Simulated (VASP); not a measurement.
Input of a VASP 6.6.1 run:

Contents of INCAR:

```
SYSTEM = WCl2F4
PREC = Accurate ; ENCUT = 600
EDIFF = 1E-6 ; ISMEAR = 0
SIGMA = 0.15 ; LREAL = .False.
LASPH = .True. ; NELM = 120
ALGO = Normal ; ISIF = 2
LWAVE = .False. ; LCHARG = .False.
GGA = PE ; NBANDS = 37
GGA_COMPAT = .False.
```

KPOINTS

```
Automatic mesh
0
Gamma
  3 3 3
  0 0 0
```

POSCAR

```
WCl2F4
1.0
   -2.4714679251      2.4714679251      3.6291343757
    2.4714679251     -2.4714679251      3.6291343757
    2.4714679251      2.4714679251     -3.6291343757
W Cl F
1 2 4
Direct
    0.0000000000      0.0000000000      0.0000000000
    0.5000000000      0.0000000000      0.5000000000
    0.0000000000      0.5000000000      0.5000000000
    1.0001075146      0.5001075146      1.0002150291
   -0.0001075146      1.0001075146      0.5000000000
    0.5001075146      0.4998924854      0.5000000000
    0.4998924854     -0.0001075146     -0.0002150291
```

Potentials or basis: VASP PAW PBE potentials, release 64 (W_sv, Cl, F).

Launch:

```console
$ cat potpaw_PBE.64/W_sv/POTCAR potpaw_PBE.64/Cl/POTCAR potpaw_PBE.64/F/POTCAR > POTCAR
$ mpirun -np 1 vasp_std > vasp.out
```

(1) Estimate the pressure.

(2) Estimate the band gap on the k mesh.

## Answers

(1) 0.4 GPa.

(2) zero (bands 28 and 29 overlap by 0.16 eV).

Caveat: the k points lie up to 0.51 Å⁻¹ apart; spin-orbit coupling is left out, which moves the levels of the heavy elements.

Timing: the PBE single point behind this (7 atoms in its input) took 23 s (wall time) on one MPI rank of Intel Xeon 8481C. The host was shared with other jobs.
